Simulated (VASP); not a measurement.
# Ta (Im-3m) in VASP: settings compared

The runs below take Ta through relaxation of cell and atoms, single point, with PBEsol, RPBE, r2SCAN+D4.

Everything below comes from runs of VASP 6.6.1. Logs are shortened: lines on timing, memory, paths and dates and some standing lists are left out, and cuts for length are marked.

## 1. The cell of the first run

Symmetry: Im-3m, No. 229, cubic system. Conventional cell: a = 3.303 Å, b = 3.303 Å, c = 3.303 Å, α = 90.00°, β = 90.00°, γ = 90.00°. Ta (site symmetry m-3m) has 14 Ta at 2.86 to 3.30 Å within 3.8 Å.

## 2. Relaxation of cell and atoms, PBEsol

The input, INCAR:

```
SYSTEM = Ta
ALGO = Normal
EDIFF = 1E-7
EDIFFG = -0.005
ENCUT = 500
GGA = PS
GGA_COMPAT = .False.
IBRION = 2
ISIF = 3
ISMEAR = 0
LASPH = .True.
LCHARG = .False.
LREAL = .False.
LWAVE = .False.
NELM = 120
NELMIN = 4
NSW = 80
PREC = Accurate
SIGMA = 0.1
```

The input, KPOINTS:

```
k-points
0
Gamma
  12 12 12
  0 0 0
```

The input, POSCAR:

```
Ta
1.0
   -1.6512800000      1.6512800000      1.6512800000
    1.6512800000     -1.6512800000      1.6512800000
    1.6512800000      1.6512800000     -1.6512800000
Ta
1
Direct
    0.0000000000      0.0000000000      0.0000000000
```

Potentials or basis: VASP PAW PBE potentials, release 64 (Ta_pv).

Launch:

```bash
cat potpaw_PBE.64/Ta_pv/POTCAR > POTCAR
mpirun -np 1 vasp_std > vasp.out
```

OUTCAR:

```text
SYSTEM = Ta
   EDIFF = 1E-7
   EDIFFG = -0.005
   ENCUT = 500
   GGA = PS
   IBRION = 2
   ISIF = 3
   ISMEAR = 0
   LASPH = .True.
   LREAL = .False.
   NELM = 120
   NELMIN = 4
   NSW = 80
   PREC = Accurate

 ion  position               nearest neighbor table
   1  0.000  0.000  0.000-

  LATTYP: Found a body centered cubic cell.
 ALAT       =     3.3025600000

  Lattice vectors:

 A1 = (  -1.6512800000,   1.6512800000,   1.6512800000)
 A2 = (   1.6512800000,  -1.6512800000,   1.6512800000)
 A3 = (   1.6512800000,   1.6512800000,  -1.6512800000)

Analysis of symmetry for initial positions (statically):
=====================================================================
 Subroutine PRICEL returns:
 Original cell was already a primitive cell.

 Routine SETGRP: Setting up the symmetry group for a
 body centered cubic supercell.

 Subroutine GETGRP returns: Found 48 space group operations
 (whereof 48 operations were pure point group operations)
 out of a pool of 48 trial point group operations.

The static configuration has the point symmetry O_h .

Analysis of symmetry for dynamics (positions and initial velocities):
=====================================================================
 Subroutine PRICEL returns:
 Original cell was already a primitive cell.

 Routine SETGRP: Setting up the symmetry group for a
 body centered cubic supercell.

 Subroutine GETGRP returns: Found 48 space group operations
 (whereof 48 operations were pure point group operations)
 out of a pool of 48 trial point group operations.

The dynamic configuration has the point symmetry O_h .

 Subroutine INISYM returns: Found 48 space group operations
 (whereof 48 operations are pure point group operations),
 and found     1 'primitive' translations

----------------------------------------------------------------------------------------

                                     Primitive cell

  volume of cell :      18.0104

  direct lattice vectors                    reciprocal lattice vectors
    -1.651280000  1.651280000  1.651280000     0.000000000  0.302795407  0.302795407
     1.651280000 -1.651280000  1.651280000     0.302795407  0.000000000  0.302795407
     1.651280000  1.651280000 -1.651280000     0.302795407  0.302795407  0.000000000

  length of vectors
     2.860100858  2.860100858  2.860100858     0.428217371  0.428217371  0.428217371

  position of ions in fractional coordinates (direct lattice)
     0.000000000  0.000000000  0.000000000

  ion indices of the primitive-cell ions
   primitive index   ion index
                 1           1

----------------------------------------------------------------------------------------

 KPOINTS: k-points

Automatic generation of k-mesh.
 Grid dimensions read from file:
 generate k-points for:   12   12   12

 Generating k-lattice:

  Cartesian coordinates                     Fractional coordinates (reciprocal lattice)
     0.000000000  0.025232951  0.025232951     0.083333333  0.000000000  0.000000000
     0.025232951  0.000000000  0.025232951     0.000000000  0.083333333  0.000000000
     0.025232951  0.025232951  0.000000000     0.000000000  0.000000000  0.083333333

  Length of vectors
     0.035684781  0.035684781  0.035684781

  Shift w.r.t. Gamma in fractional coordinates (k-lattice)
     0.000000000  0.000000000  0.000000000

 Subroutine IBZKPT returns following result:
 ===========================================

 Found     72 irreducible k-points:

 Following reciprocal coordinates:
            Coordinates               Weight
  0.000000  0.000000  0.000000      1.000000
  0.083333  0.000000  0.000000     12.000000
  0.166667  0.000000  0.000000     12.000000
  0.250000  0.000000  0.000000     12.000000
  0.333333  0.000000  0.000000     12.000000
  0.416667  0.000000  0.000000     12.000000
[... 16 lines left out ...]
  0.333333  0.083333  0.083333     24.000000
  0.416667  0.083333  0.083333     12.000000
 [... further k-points ...]
   k-points           NKPTS =     72   k-points in BZ     NKDIM =     72   number of bands    NBANDS=      9
   number of dos      NEDOS =    301   number of ions     NIONS =      1
   total plane-waves  NPLWV =  13824
   dimension x,y,z NGX =    24 NGY =   24 NGZ =   24
   dimension x,y,z NGXF=    48 NGYF=   48 NGZF=   48
   ions per type =               1
   NGX,Y,Z   is equivalent  to a cutoff of  13.95, 13.95, 13.95 a.u.
   NGXF,Y,Z  is equivalent  to a cutoff of  27.90, 27.90, 27.90 a.u.
 SYSTEM =  Ta
   PREC   = accura    normal or accurate (medium, high low for compatibility)
   ISTART =      0    job   : 0-new  1-cont  2-samecut
   ICHARG =      2    charge: 1-file 2-atom 10-const
   ISPIN  =      1    spin polarized calculation?
   LNONCOLLINEAR =      F non collinear calculations
   LSORBIT =      F    spin-orbit coupling
   LASPH  =      T    aspherical Exc in radial PAW
   ENCUT  =  500.0 eV  36.75 Ry    6.06 a.u.   5.21  5.21  5.21*2*pi/ulx,y,z
   NELM   =    120;   NELMIN=  4; NELMDL= -5     # of ELM steps
   EDIFF  = 0.1E-06   stopping-criterion for ELM
   LREAL  =      F    real-space projection
   EDIFFG = -.5E-02   stopping-criterion for IOM
   NSW    =     80    number of steps for IOM
   IBRION =      2    ionic relax: 0-MD 1-quasi-New 2-CG
   NFREE  =      1    steps in history (QN), initial steepest desc. (CG)
   ISIF   =      3    stress and relaxation
   ISYM   =      2    0-nonsym 1-usesym 2-fastsym
   POTIM  = 0.5000    time-step for ionic-motion
   TEBEG  =    0.0;   TEEND  =   0.0 temperature during run
   PSTRESS=    0.0 pullay stress
   NELECT =      11.0000    total number of electrons
   NUPDOWN=      -1.0000    fix difference up-down
   EMIN   =  10.00;   EMAX   =-10.00  energy-range for DOS
   EFERMI =   0.00;   METHOD = LEGACY
   ISMEAR =     0;   SIGMA  =   0.10  broadening in eV -4-tet -1-fermi 0-gaus
   EFERMI_NEDOS =   21; number of points for ismear=-14 and -15
   IALGO  =     38    algorithm
   IMIX   =      4    mixing-type and parameters
     AMIX     =   0.40;   BMIX     =  1.00
     AMIX_MAG =   1.60;   BMIX_MAG =  1.00
  volume/ion in A,a.u.               =      18.01       121.54
  Fermi-wavevector in a.u.,A,eV,Ry     =   1.388988  2.624806 26.249534  1.929286
  Thomas-Fermi vector in A             =   2.513061
   LORBIT       =      0    0 simple, 1 ext, 2 COOP (PROOUT), +10 PAW based schemes
   GGA     = PS    functional components
   LHFCALC =     F    Hartree Fock is set to
   AEXX    =    0.0000 exact exchange contribution
   IVDW    =     0    specifies the selected vdW correction
   LEPSILON=     F    determine dielectric tensor
   LRPA    =     F    only Hartree local field effects (RPA)
 conjugate gradient relaxation of ions
 non-spin polarized calculation
 Gauss-broadening in eV      SIGMA  =   0.10
  energy-cutoff  :      500.00
  volume of cell :       18.01
 maximum number of plane-waves:       470
 NGX is ok and might be reduce to    24

--------------------------------------- Ionic step        1  -------------------------------------------

 number of electron      11.0000002 magnetization

 Free energy of the ion-electron system (eV)
  ---------------------------------------------------
  ext. energy  EPLUGINS =         0.00000000
  ---------------------------------------------------
  free energy    TOTEN  =       -12.54471725 eV

  energy without entropy =      -12.53569804  energy(sigma->0) =      -12.54020765

------------------------ aborting loop because EDIFF is reached ----------------------------------------

  FORCE on cell =-STRESS in cart. coord.  units (eV):
  Direction    XX          YY          ZZ          XY          YZ          ZX
  --------------------------------------------------------------------------------------
  -------------------------------------------------------------------------------------
  Total       -0.5190810     -0.5190810     -0.5190810      0.0000000      0.0000000     -0.0000000
  in kB      -46.1767702    -46.1767702    -46.1767702      0.0000000      0.0000000     -0.0000000
  external PRESSURE =     -46.1767702 kB  Pullay stress =       0.0000000 kB
[... 90 lines left out ...]
  energy  without entropy=      -12.5437945107  energy(sigma->0) =      -12.54742783

--------------------------------------- Ionic step        4  -------------------------------------------

 number of electron      11.0000002 magnetization

 Free energy of the ion-electron system (eV)
  ---------------------------------------------------
  ext. energy  EPLUGINS =         0.00000000
  ---------------------------------------------------
  free energy    TOTEN  =       -12.55106308 eV

  energy without entropy =      -12.54383155  energy(sigma->0) =      -12.54744732

 E-fermi :   5.5091     XC(G=0): -12.8502

 val. band max:        5.5077281844   @ k =   0.3333   0.1667   0.0000
 cond. band min:       5.5286680798   @ k =  -0.4167   0.5000   0.0833
 fundamental gap:      0.0209398955
 Fermi energy:         5.5090871074

 k-point     1 :       0.0000    0.0000    0.0000
  band No.  band energies     occupation
      1     -27.3908      2.00000
      2     -27.3908      2.00000
      3     -27.3908      2.00000
      4      -2.5055      2.00000
      5       6.2481      0.00000
      6       6.2481      0.00000
      7       6.2481      0.00000
      8       9.6029      0.00000
      9       9.6029      0.00000
[... 265 lines left out ...]
 k-point    24 :       0.4167    0.0833    0.0833
  band No.  band energies     occupation
      1     -28.5862      2.00000
      2     -27.8628      2.00000
      3     -27.4857      2.00000
      4       1.6668      2.00000
      5       3.8282      2.00000
      6       6.5217      0.00000
      7       9.7622      0.00000
      8      10.6036      0.00000
      9      14.5862      0.00000

 [... further k-points ...]
[... 5 lines left out ...]
  --------------------------------------------------------------------------------------
  -------------------------------------------------------------------------------------
  Total        0.0016737      0.0016737      0.0016737      0.0000000      0.0000000      0.0000000
  in kB        0.1525427      0.1525427      0.1525427      0.0000000      0.0000000      0.0000000
  external PRESSURE =       0.1525427 kB  Pullay stress =       0.0000000 kB
[... 16 lines left out ...]
  FREE ENERGIE OF THE ION-ELECTRON SYSTEM (eV)
  ---------------------------------------------------
  free  energy   TOTEN  =       -12.5510630802 eV

  energy  without entropy=      -12.5438315524  energy(sigma->0) =      -12.54744732

 reached required accuracy - stopping structural energy minimisation
```

It took 25 s on 1 thread of Intel Xeon (Emerald Rapids), shared host; peak memory 0.15 GiB.

Results:

```yaml
Free_energy: -12.5511 eV
Relaxed_volume: 17.58 Å³/atom
Relaxed_cell: a = 2.837 Å, b = 2.837 Å, c = 2.837 Å, α = 109.47°, β = 109.47°, γ = 109.47°
Space_group_after_relaxing_to_0.1_Å: Im-3m (No. 229)
Energy_gained_by_relaxing: 6.3 meV/atom
Ionic_steps: 4
Pressure_after_relaxing: 0.0 GPa
Band_gap_on_the_k_mesh: zero (an odd number of electrons rules out a gap without spin polarisation)
```

Step by step:
| step | energy change (eV) | largest force (eV/Å) | pressure (GPa) | volume (Å³) |
| --- | --- | --- | --- | --- |
| 1 | 0.0000 | 0.0000 | -4.62 | 18.01 |
| 2 | 0.0249 | 0.0000 | 11.82 | 16.69 |
| 3 | -0.0063 | 0.0000 | -0.08 | 17.59 |
| 4 | -0.0063 | 0.0000 | 0.02 | 17.58 |

Final structure:
```cif
data_structure
_symmetry_space_group_name_H-M 'P 1'
_symmetry_Int_Tables_number 1
_cell_length_a 2.8371
_cell_length_b 2.8371
_cell_length_c 2.8371
_cell_angle_alpha 109.471
_cell_angle_beta 109.471
_cell_angle_gamma 109.471
_cell_volume 17.58
loop_
_atom_site_label
_atom_site_type_symbol
_atom_site_fract_x
_atom_site_fract_y
_atom_site_fract_z
_atom_site_occupancy
Ta1 Ta 0.00000 0.00000 0.00000 1
```

Caveat: the PAW data sets were made with another functional, which shifts forces and pressure a little; spin-orbit coupling is left out, which moves the levels of the heavy elements.

(Part 1 of 2 ends here.)

The gap in the log of VASP goes by the Fermi energy; the results here count the filled bands.